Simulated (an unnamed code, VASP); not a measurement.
## Two plane-wave programs on CrAgSe2

INCAR

```
SYSTEM = CrAgSe2
PREC     = Accurate       ! precision mode
ENCUT    = 520            ! plane-wave cutoff, eV
EDIFF    = 1E-6           ! SCF threshold, eV
ISMEAR   = 0              ! smearing method
SIGMA    = 0.05           ! smearing width, eV
LREAL    = .FALSE.        ! projectors in reciprocal space
LASPH    = .TRUE.         ! aspherical terms in the spheres
NELM     = 150            ! most SCF steps
ALGO     = Normal         ! electronic algorithm
ISIF     = 2              ! what is computed and relaxed
LWAVE    = .FALSE.        ! write WAVECAR
LCHARG   = .FALSE.        ! write CHGCAR
ISPIN    = 2              ! spin polarisation
MAGMOM   = 3 0 0 0        ! initial moments
LORBIT   = 11             ! projections on sites
LMAXMIX  = 4              ! l up to which the mixer works
LDAU     = .TRUE.         ! DFT+U
LDAUTYPE = 1            
LDAUL    = 2 -1 -1        ! shell
LDAUU    = 5 0 0          ! U, eV
LDAUJ    = 0.9 0 0      
LDAUPRINT= 1            
NBANDS   = 30             ! bands
```

KPOINTS

```
Automatic mesh
0
G
  6 6 6
  0 0 0
```

Contents of POSCAR:

```
CrAgSe2
1.0
    1.8409991200      1.0629013400      7.0766712400
   -1.8409991200      1.0629013400      7.0766712400
    0.0000000000     -2.1258026800      7.0766712400
Cr Ag Se
1 1 2
Direct
    0.0000000000      0.0000000000      0.0000000000
    0.1480000000      0.1480000000      0.1480000000
    0.2640000000      0.2640000000      0.2640000000
    0.7250000000      0.7250000000      0.7250000000
```

Input for the unnamed code:

```yaml
crystal:
  lattice:
    - [1.84099912, 1.06290134, 7.07667124]
    - [-1.84099912, 1.06290134, 7.07667124]
    - [0.0, -2.12580268, 7.07667124]
  atoms:
    - { symbol: Cr, position: [0.0, 0.0, 0.0], spin: 3.0 }
    - { symbol: Ag, position: [0.148, 0.148, 0.148] }
    - { symbol: Se, position: [0.264, 0.264, 0.264] }
    - { symbol: Se, position: [0.725, 0.725, 0.725] }
basis:
  ecutwfc: 420
  ecutrho_ratio: 4
kpoints:
  mp_grid: { grid: [6, 6, 6] }
hamiltonian:
  xc: lda
  hubbard: { sites: [{ site: 0, l: d, u: 5.0, j: 0.9 }] }
scf:
  occupations: { method: gaussian, width: 0.05 }
  lower_state_search: "off"
  max_iter: 150
output:
  forces: true
  stress: true
  eigenvalues: true
  populations: true
  hubbard: { sites: [{ site: 0, l: d }] }
magnetization:
  spin_polarized: true
```

Alike in both runs: task single point; functional LDA; k mesh 6 × 6 × 6; occupations gaussian, width 0.05 eV; collinear spin; Hubbard terms Cr d U = 5.0 eV, J = 0.9 eV.

```csv
,VASP,unnamed code
version,VASP 6.6.1,unnamed code
potentials or method,"VASP PAW LDA potentials, release 64 (Cr_pv, Ag, Se), cutoff 520 eV","scalar-relativistic, plane waves, PAW"
valence electrons in the cell,35,65
```

|  | VASP | unnamed code | unnamed code less VASP |
| --- | --- | --- | --- |
| gap on the k mesh at the Fermi level (eV) | 0.36 | 0.02 | -0.337 |
| least direct gap on the mesh (eV) | 1.10 | 0.03 | -1.069 |
| pressure (GPa) | -1.7 | -1.9 | -0.18 |
| traceless stress, the component that is largest in VASP (GPa) | -1.39 | -1.78 | -0.392 |
| rms of the force components (eV/Å) | 0.747 | 0.732 | -0.0143 |
| net moment per atom (μB) | 0.75 | 0.75 | +0.001 |
| size of the moment on the site where the two differ most (μB) | 3.07 | 2.97 | -0.094 |

LDA's correlation is that of Perdew and Zunger in VASP and of Perdew and Wang (1992) in the unnamed code. Site moments also hang on the region over which each program counts them. The programs project onto different local orbitals, so the same U acts differently, and such runs can settle in different states. Atom by atom the forces differ by 0.028 eV/Å (rms over components). VASP's potentials hold 35 valence electrons a cell and the unnamed code's 65, so a difference there can come from the potentials and not from the codes. The unnamed code's warnings: filled band counts differ across k points.

How long it took:

- unnamed code: 18 s of wall time on 2 threads of an Arm Neoverse V1, started by `dft run input.yaml --threads 2 --pin off --max-ram 3072MiB --backend cpu --events-out ev --progress --plain --runs-dir out`.

Each time is that of a single run on a shared host, so it is rough. A time includes anything else that the run computed. The unnamed code was a development build. These times show the scale of the cost.
